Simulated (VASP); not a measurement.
# La16HO24 (a cell with a defect) in VASP: a series of runs

La16HO24 (a cell with a defect) is run at these levels: PBE; tasks: single point.

Everything below comes from runs of VASP 6.6.1. Logs are shortened: lines on timing, memory, paths and dates and some standing lists are left out, and cuts for length are marked.

## Step 1: The cell of the first run

The cell holds a defect, 41 atoms: a = 7.881 Å, b = 7.881 Å, c = 12.376 Å, α = 90.00°, β = 90.00°, γ = 120.00°.

## Step 2: Single point, PBE

INCAR reads:

```
SYSTEM = La16HO24
ALGO = Normal
EDIFF = 1E-7
ENCUT = 520
GGA = PE
ISIF = 2
ISMEAR = -1
LASPH = .TRUE.
LCHARG = .FALSE.
LREAL = Auto
LWAVE = .FALSE.
NBANDS = 186
NELECT = 320.0
NELM = 80
PREC = Accurate
SIGMA = 0.01
```

KPOINTS reads:

```
Automatic mesh
0
Gamma
  1 1 1
  0.25 0.25 0.25
```

POSCAR reads:

```
La16HO24
1.0
    7.8811453700     -0.0000000600      0.0000000000
   -3.9405726400      6.8252721300      0.0000000000
    0.0000000000      0.0000000000     12.3757188400
La O H
16 24 1
Direct
    0.3125339282      0.1502515943      0.3982307665
    0.1806247728      0.3324141467      0.1282565498
    0.3401572481      0.1639755894      0.8756385904
    0.1697167395      0.3362966291      0.6272358883
    0.3393079894      0.6632796369      0.3772496014
    0.1814572856      0.8445592939      0.1285801674
    0.3413645000      0.6642573269      0.8800722722
    0.1695892059      0.8281149678      0.6273125707
    0.8363309163      0.1605136073      0.3766534341
    0.6939712514      0.3442777074      0.1011654366
    0.8443517436      0.1635467465      0.8747971847
    0.6718408725      0.3333943317      0.6252119251
    0.8364056609      0.6635021965      0.3764628997
    0.6746337541      0.8352597423      0.1252903383
    0.8436500150      0.6678025380      0.8747141996
    0.6683835982      0.8315388650      0.6243850640
    0.3673038722      0.1784299584      0.1879486784
    0.1682624392      0.3289310620      0.3280293494
    0.0247940723      0.0089948064      0.0044705282
    0.3358458037      0.1622194689      0.6727806366
    0.1740513780      0.3345661487      0.8226028832
   -0.0025340135     -0.0070461660      0.4949836110
    0.3415240478      0.6651796345      0.1785670011
    0.1683683604      0.8328879643      0.3277055703
    0.0085271227      0.4985949184     -0.0006181459
    0.3386385425      0.6639757264      0.6783801498
    0.1736654580      0.8330341856      0.8230623313
   -0.0113603420      0.4899281575      0.4984332692
    0.8443145495      0.1687781862      0.1766737778
    0.6523973198      0.3224574782      0.3199470715
    0.5090393108      0.0038722310      0.0016416824
    0.8396458524      0.1628197425      0.6778226064
    0.6742498016      0.3338709427      0.8259123476
    0.5039804049     -0.0042707410      0.5010908926
    0.8443419441      0.6639511164      0.1758604109
    0.6712013079      0.8321095382      0.3227009317
    0.5082834841      0.4972680892      0.0002975989
    0.8393753020      0.6650652112      0.6782167653
    0.6726433691      0.8330520647      0.8252597794
    0.5044225541      0.4977917313      0.5006329798
   -0.4610558685      0.2650426148      0.2645022113
```

Potentials or basis: VASP PAW PBE potentials, release 64 (La, O, H).

The run is started by

```sh
$ cat potpaw_PBE.64/La/POTCAR potpaw_PBE.64/O/POTCAR potpaw_PBE.64/H/POTCAR > POTCAR
$ mpirun -np 1 vasp_std > vasp.out
```

OUTCAR:

```text
SYSTEM = La16HO24
   EDIFF = 1E-7
   ENCUT = 520
   GGA = PE
   ISIF = 2
   ISMEAR = -1
   LASPH = .TRUE.
   LREAL = Auto
   NELECT = 320.0
   NELM = 80
   PREC = Accurate

 ion  position               nearest neighbor table
   1  0.313  0.150  0.398-  41 2.26  24 2.34  18 2.37  22 2.46  30 2.51  17 2.63  34 2.69  40 2.69
                             8 3.59   4 3.62
   2  0.181  0.332  0.128-  23 2.36  29 2.37  17 2.44  18 2.47  19 2.69  37 2.74  25 2.81
   3  0.340  0.164  0.876-  27 2.35  33 2.36  21 2.39  20 2.51  19 2.68  31 2.73  37 2.75
   4  0.170  0.336  0.627-  26 2.32  32 2.34  20 2.39  21 2.42  40 2.77  28 2.79   1 3.62
   5  0.339  0.663  0.377-  18 2.36  36 2.36  24 2.40  23 2.46  40 2.72  34 2.74  28 2.82
   6  0.181  0.845  0.129-  35 2.38  17 2.40  23 2.40  24 2.47  19 2.68  31 2.73
   7  0.341  0.664  0.880-  21 2.36  39 2.36  27 2.40  26 2.50  25 2.71  37 2.72  31 2.76
   8  0.170  0.828  0.627-  38 2.34  20 2.35  26 2.36  27 2.42  34 2.77  28 2.81  22 2.82   1 3.59
[... 20 lines left out ...]
  26  0.339  0.664  0.678-   4 2.32  16 2.35   8 2.36   7 2.50
  27  0.174  0.833  0.823-  15 2.34   3 2.35   7 2.40   8 2.42
  28  0.989  0.490  0.498-  12 2.67  13 2.69   9 2.71   4 2.79   8 2.81   5 2.82
  29  0.844  0.169  0.177-  14 2.36   2 2.37  10 2.41   9 2.48
  30  0.652  0.322  0.320-  41 1.03  13 2.43   9 2.46   1 2.51  10 2.72
  31  0.509  0.004  0.002-  10 2.63   6 2.73   3 2.73  14 2.75   7 2.76  11 2.78
  32  0.840  0.163  0.678-   4 2.34  16 2.36  12 2.40  11 2.44
  33  0.674  0.334  0.826-  15 2.36   3 2.36  11 2.40  12 2.48
  34  0.504  0.996  0.501-   1 2.69  16 2.71   5 2.74   9 2.74   8 2.77  12 2.77
  35  0.844  0.664  0.176-  10 2.37   6 2.38  14 2.41  13 2.48
  36  0.671  0.832  0.323-   9 2.34   5 2.36  13 2.37  14 2.44
  37  0.508  0.497  0.000-  10 2.63   7 2.72   2 2.74   3 2.75  15 2.77  14 2.78
  38  0.839  0.665  0.678-   8 2.34  12 2.36  16 2.40  15 2.43
  39  0.673  0.833  0.825-  11 2.34   7 2.36  15 2.38  16 2.49
  40  0.504  0.498  0.501-   1 2.69   5 2.72  13 2.74  12 2.74  16 2.74   4 2.77
  41  0.539  0.265  0.265-  30 1.03   1 2.26  10 2.28

  LATTYP: Found a hexagonal cell.
 ALAT       =     7.8811453700
 C/A-ratio  =     1.5702944507

  Lattice vectors:

 A1 = (   7.8811453700,  -0.0000000600,   0.0000000000)
 A2 = (  -3.9405726400,   6.8252721300,   0.0000000000)
 A3 = (   0.0000000000,   0.0000000000,  12.3757188400)

Analysis of symmetry for initial positions (statically):
=====================================================================
 Subroutine PRICEL returns:
 Original cell was already a primitive cell.

 Routine SETGRP: Setting up the symmetry group for a
 hexagonal supercell.

 Subroutine GETGRP returns: Found  1 space group operations
 (whereof  1 operations were pure point group operations)
 out of a pool of 24 trial point group operations.

The static configuration has the point symmetry C_1 .

Analysis of symmetry for dynamics (positions and initial velocities):
=====================================================================
 Subroutine PRICEL returns:
 Original cell was already a primitive cell.

 Routine SETGRP: Setting up the symmetry group for a
 hexagonal supercell.

 Subroutine GETGRP returns: Found  1 space group operations
 (whereof  1 operations were pure point group operations)
 out of a pool of 24 trial point group operations.

The dynamic configuration has the point symmetry C_1 .

 Subroutine INISYM returns: Found  1 space group operations
 (whereof  1 operations are pure point group operations),
 and found     1 'primitive' translations

----------------------------------------------------------------------------------------

                                     Primitive cell

  volume of cell :     665.7018

  direct lattice vectors                    reciprocal lattice vectors
     7.881145370 -0.000000060  0.000000000     0.126885111  0.073257152  0.000000000
    -3.940572640  6.825272130  0.000000000     0.000000001  0.146514305  0.000000000
     0.000000000  0.000000000 12.375718840     0.000000000  0.000000000  0.080803387

  length of vectors
     7.881145370  7.881145372 12.375718840     0.146514305  0.146514305  0.080803387

  position of ions in fractional coordinates (direct lattice)
     0.312533928  0.150251594  0.398230766
     0.180624773  0.332414147  0.128256550
     0.340157248  0.163975589  0.875638590
     0.169716739  0.336296629  0.627235888
     0.339307989  0.663279637  0.377249601
     0.181457286  0.844559294  0.128580167
[... 33 lines left out ...]
     0.504422554  0.497791731  0.500632980
     0.538944132  0.265042615  0.264502211

  ion indices of the primitive-cell ions
   primitive index   ion index
                 1           1
                 2           2
                 3           3
                 4           4
                 5           5
                 6           6
[... 33 lines left out ...]
[... 44 lines left out ...]
   NGXF,Y,Z  is equivalent  to a cutoff of  25.31, 25.31, 25.79 a.u.
 SYSTEM =  La16HO24
   PREC   = accura    normal or accurate (medium, high low for compatibility)
   ISTART =      0    job   : 0-new  1-cont  2-samecut
   ICHARG =      2    charge: 1-file 2-atom 10-const
   ISPIN  =      1    spin polarized calculation?
   LNONCOLLINEAR =      F non collinear calculations
   LSORBIT =      F    spin-orbit coupling
   LASPH  =      T    aspherical Exc in radial PAW
   ENCUT  =  520.0 eV  38.22 Ry    6.18 a.u.  14.65 14.65 23.01*2*pi/ulx,y,z
   NELM   =     80;   NELMIN=  2; NELMDL= -5     # of ELM steps
   EDIFF  = 0.1E-06   stopping-criterion for ELM
   LREAL  =      T    real-space projection
   EDIFFG = 0.1E-05   stopping-criterion for IOM
   NSW    =      0    number of steps for IOM
   IBRION =     -1    ionic relax: 0-MD 1-quasi-New 2-CG
   NFREE  =      0    steps in history (QN), initial steepest desc. (CG)
   ISIF   =      2    stress and relaxation
   ISYM   =      2    0-nonsym 1-usesym 2-fastsym
   POTIM  = 0.5000    time-step for ionic-motion
   TEBEG  =    0.0;   TEEND  =   0.0 temperature during run
   PSTRESS=    0.0 pullay stress
   NELECT =     320.0000    total number of electrons
   NUPDOWN=      -1.0000    fix difference up-down
   EMIN   =  10.00;   EMAX   =-10.00  energy-range for DOS
   EFERMI =   0.00;   METHOD = LEGACY
   ISMEAR =    -1;   SIGMA  =   0.01  broadening in eV -4-tet -1-fermi 0-gaus
   EFERMI_NEDOS =   21; number of points for ismear=-14 and -15
   IALGO  =     38    algorithm
   IMIX   =      4    mixing-type and parameters
     AMIX     =   0.40;   BMIX     =  1.00
     AMIX_MAG =   1.60;   BMIX_MAG =  1.00
  volume/ion in A,a.u.               =      16.24       109.57
  Fermi-wavevector in a.u.,A,eV,Ry     =   1.282424  2.423430 22.376289  1.644611
  Thomas-Fermi vector in A             =   2.414736
   LORBIT       =      0    0 simple, 1 ext, 2 COOP (PROOUT), +10 PAW based schemes
   GGA     = PE    functional components
   LHFCALC =     F    Hartree Fock is set to
   AEXX    =    0.0000 exact exchange contribution
   IVDW    =     0    specifies the selected vdW correction
   LEPSILON=     F    determine dielectric tensor
   LRPA    =     F    only Hartree local field effects (RPA)
 non-spin polarized calculation
  energy-cutoff  :      520.00
  volume of cell :      665.70
 maximum number of plane-waves:     17910
 NGX is ok and might be reduce to    60

 number of electron     320.0000014 magnetization

 Free energy of the ion-electron system (eV)
  ---------------------------------------------------
  ext. energy  EPLUGINS =         0.00000000
  ---------------------------------------------------
  free energy    TOTEN  =      -345.56616880 eV

  energy without entropy =     -345.56616880  energy(sigma->0) =     -345.56616880

 E-fermi :   6.0674     XC(G=0): -10.3784

 val. band max:        5.7378849327   @ k =   0.2500   0.2500   0.2500
 cond. band min:       9.7373310695   @ k =   0.2500   0.5000   0.2500
 fundamental gap:      3.9994461368
 Fermi energy:         6.0674185747

 k-point     1 :       0.2500    0.2500    0.2500
  band No.  band energies     occupation
      1     -23.9935      2.00000
      2     -23.9446      2.00000
      3     -23.9076      2.00000
      4     -23.8949      2.00000
      5     -23.8711      2.00000
      6     -23.8487      2.00000
[... 1039 lines left out ...]
    171      10.4153      0.00000
    172      10.4481      0.00000
 [bands above 172 left out]

------------------------ aborting loop because EDIFF is reached ----------------------------------------

  FORCE on cell =-STRESS in cart. coord.  units (eV):
  Direction    XX          YY          ZZ          XY          YZ          ZX
  --------------------------------------------------------------------------------------
  -------------------------------------------------------------------------------------
  Total      -12.5993062     -9.5194963     -7.1528685      1.4671496     -1.0324061     -4.3043748
  in kB      -30.3233704    -22.9110403    -17.2151607      3.5310613     -2.4847425    -10.3595507
  external PRESSURE =     -23.4831905 kB  Pullay stress =       0.0000000 kB

 VOLUME and BASIS-vectors are now :
 -----------------------------------------------------------------------------
  energy-cutoff  :      520.00
  volume of cell :      665.70
      direct lattice vectors                 reciprocal lattice vectors
     7.881145370 -0.000000060  0.000000000     0.126885111  0.073257152  0.000000000
    -3.940572640  6.825272130  0.000000000     0.000000001  0.146514305  0.000000000
     0.000000000  0.000000000 12.375718840     0.000000000  0.000000000  0.080803387

 POSITION                                       TOTAL-FORCE (eV/Angst)
 -----------------------------------------------------------------------------------
      1.87105      1.02551      4.92839        -0.106381      0.045985     -0.010850
      0.11363      2.26882      1.58727         0.127015     -0.060938      0.013875
      2.03467      1.11918     10.83666        -0.134131      0.073971     -0.011559
      0.01236      2.29532      7.76249         0.127714     -0.075539      0.011277
      0.06043      4.52706      4.66873        -0.121538      0.082512      0.000040
     -1.89796      5.76435      1.59127         0.131538     -0.080913      0.010563
[... 33 lines left out ...]
      2.01384      3.39756      6.19569        -0.007587      0.008975      0.003917
      3.20308      1.80899      3.27340        -0.047925     -0.030745     -0.068465
 -----------------------------------------------------------------------------------
    total drift:                               -0.011076      0.004888     -0.027919

  FREE ENERGIE OF THE ION-ELECTRON SYSTEM (eV)
  ---------------------------------------------------
  free  energy   TOTEN  =      -345.5661688043 eV

  energy  without entropy=     -345.5661688043  energy(sigma->0) =     -345.56616880
```

Wall time 63 min (1 thread of Intel Xeon Platinum 8259CL at 2.50GHz (Skylake/Cascade Lake), shared host); peak memory 1 GiB.

What came out:

- Free energy: -345.5662 eV
- Largest force: 0.167 eV/Å

Forces on the atoms (eV/Å):
```
La  -0.106  0.046 -0.011
La   0.127 -0.061  0.014
La  -0.134  0.074 -0.012
La   0.128 -0.076  0.011
La  -0.122  0.083  0.000
La   0.132 -0.081  0.011
La  -0.119  0.060 -0.015
La   0.134 -0.080  0.031
La  -0.116  0.056  0.001
La   0.097 -0.054  0.005
La  -0.135  0.077 -0.011
La   0.139 -0.076  0.015
La  -0.107  0.072 -0.017
La   0.134 -0.079 -0.001
La  -0.135  0.079 -0.019
La   0.118 -0.061  0.016
O   -0.103  0.049  0.018
O    0.119 -0.064  0.010
O    0.009 -0.001  0.003
O   -0.133  0.081 -0.006
O    0.123 -0.079  0.002
O   -0.012  0.009  0.007
O   -0.135  0.087 -0.006
O    0.109 -0.070 -0.001
O    0.003  0.002 -0.002
O   -0.120  0.068 -0.011
O    0.129 -0.076  0.003
O   -0.007  0.001 -0.008
O   -0.131  0.070 -0.015
O    0.159 -0.017  0.050
O    0.004 -0.012 -0.007
O   -0.120  0.076  0.002
O    0.130 -0.080  0.003
O   -0.013  0.008 -0.013
O   -0.118  0.072  0.010
O    0.115 -0.085 -0.004
O    0.011 -0.002  0.015
O   -0.128  0.076 -0.006
O    0.127 -0.069  0.004
O   -0.008  0.009  0.004
H   -0.048 -0.031 -0.068
```

Levels at points of the mesh, in eV from the Fermi level:
```
           k point  band 158  band 159  band 160  band 161  band 162  band 163
(0.25, 0.25, 0.25)     -0.39     -0.37     -0.33      3.70      3.81      3.91
```

Caveat: the cell carries a net charge on a neutralising background, which shifts energy and pressure; the cell is charged against a uniform background, so pressure and absolute levels hang on convention; spin-orbit coupling is left out, which moves the levels of the heavy elements.

## Step 3: Single point, PBE

INCAR reads:

```
SYSTEM = La16HO24
ALGO = Normal ; EDIFF = 1E-6
ENCUT = 520 ; GGA = PE
ISIF = 2 ; ISMEAR = -1
LASPH = .TRUE. ; LCHARG = .TRUE.
LELF = .TRUE. ; LREAL = Auto
LVHAR = .TRUE. ; LWAVE = .FALSE.
NBANDS = 186 ; NELECT = 320.0
NELM = 60 ; PREC = Accurate
SIGMA = 0.01
```

KPOINTS is that of step 2.

POSCAR reads:

```
La16HO24
1.0
    7.8811453700     -0.0000000600      0.0000000000
   -3.9405726400      6.8252721300      0.0000000000
    0.0000000000      0.0000000000     12.3757188400
La O H
16 24 1
Direct
    0.3125349682      0.1502529129      0.3982301201
    0.1806274661      0.3324126815      0.1282543681
    0.3401574090      0.1639751499      0.8756381056
    0.1697148506      0.3362958966      0.6272362923
    0.3393098286      0.6632777322      0.3772473390
    0.1814578703      0.8445566567      0.1285789553
    0.3413643443      0.6642587920      0.8800717874
    0.1695867937      0.8281111584      0.6273125707
    0.8363276853      0.1605127282      0.3766502019
    0.6939729703      0.3442806377      0.1011647902
    0.8443523493      0.1635482116      0.8747992048
    0.6718395970      0.3333894967      0.6252115210
    0.8364003016      0.6634998523      0.3764586171
    0.6746324853      0.8352597423      0.1252870253
    0.8436511910      0.6678020984      0.8747140380
    0.6683871471      0.8315416487      0.6243847408
    0.3673035438      0.1784260025      0.1879470623
    0.1682604612      0.3289271061      0.3280266021
    0.0248022480      0.0089984693      0.0044657608
    0.3358426158      0.1622163921      0.6727774045
    0.1740532669      0.3345668813      0.8226032065
   -0.0025383721     -0.0070477776      0.4949828838
    0.3415216906      0.6651794879      0.1785659507
    0.1683681981      0.8328845945      0.3277083176
    0.0085272812      0.4986010720     -0.0006217013
    0.3386401240      0.6639766055      0.6783770792
    0.1736671127      0.8330352112      0.8230593416
   -0.0113633221      0.4899196597      0.4984360973
    0.8443164006      0.1687821421      0.1766687680
    0.6523974950      0.3224563061      0.3199389911
    0.5090345179      0.0038707659      0.0016397431
    0.8396454574      0.1628204750      0.6778278586
    0.6742480449      0.3338712358      0.8259136404
    0.5039933893     -0.0042625362      0.5010902462
    0.8443438684      0.6639552188      0.1758580676
    0.6712000677      0.8321080731      0.3226958411
    0.5082820007      0.4972686753      0.0003004270
    0.8393727825      0.6650616948      0.6782169269
    0.6726430813      0.8330525043      0.8252620419
    0.5044230315      0.4977893871      0.5006287780
   -0.4610639058      0.2650306007      0.2644955855
```

Potentials or basis: VASP PAW PBE potentials, release 64 (La, O, H).

The run is started by

```sh
$ cat potpaw_PBE.64/La/POTCAR potpaw_PBE.64/O/POTCAR potpaw_PBE.64/H/POTCAR > POTCAR
$ mpirun -np 1 vasp_std > vasp.out
```

Wall time 51 min (1 thread of Intel Xeon Platinum 8259CL at 2.50GHz (Skylake/Cascade Lake), shared host); peak memory 1 GiB.

It converged, with:

- Free energy: -345.5662 eV
- Largest force: 0.167 eV/Å

Forces on the atoms (eV/Å):
```
La  -0.106  0.046 -0.011
La   0.127 -0.061  0.014
La  -0.134  0.074 -0.011
La   0.128 -0.075  0.011
La  -0.122  0.082  0.000
La   0.131 -0.081  0.010
La  -0.119  0.060 -0.015
La   0.134 -0.080  0.030
La  -0.116  0.056  0.001
La   0.097 -0.054  0.005
La  -0.135  0.077 -0.011
La   0.139 -0.076  0.014
La  -0.106  0.072 -0.017
La   0.134 -0.079 -0.001
La  -0.135  0.079 -0.019
La   0.118 -0.061  0.015
O   -0.103  0.049  0.018
O    0.119 -0.064  0.009
O    0.009 -0.001  0.004
O   -0.133  0.081 -0.006
O    0.123 -0.079  0.002
O   -0.012  0.009  0.006
O   -0.135  0.087 -0.006
O    0.109 -0.070 -0.001
O    0.003  0.002 -0.002
O   -0.119  0.068 -0.011
O    0.130 -0.076  0.003
O   -0.007  0.001 -0.008
O   -0.131  0.070 -0.015
O    0.158 -0.017  0.050
O    0.005 -0.012 -0.007
O   -0.120  0.076  0.002
O    0.130 -0.081  0.003
O   -0.013  0.007 -0.013
O   -0.118  0.072  0.011
O    0.115 -0.085 -0.004
O    0.011 -0.002  0.015
O   -0.128  0.077 -0.006
O    0.127 -0.069  0.003
O   -0.008  0.009  0.003
H   -0.048 -0.031 -0.068
```

Levels at points of the mesh, in eV from the Fermi level:
```
           k point  band 157  band 158  band 159  band 160  band 161  band 162  band 163  band 164
(0.25, 0.25, 0.25)     -0.42     -0.40     -0.37     -0.33      3.70      3.80      3.91      3.99
```

Caveat: the cell carries a net charge on a neutralising background, which shifts energy and pressure; the cell is charged against a uniform background, so pressure and absolute levels hang on convention; spin-orbit coupling is left out, which moves the levels of the heavy elements.
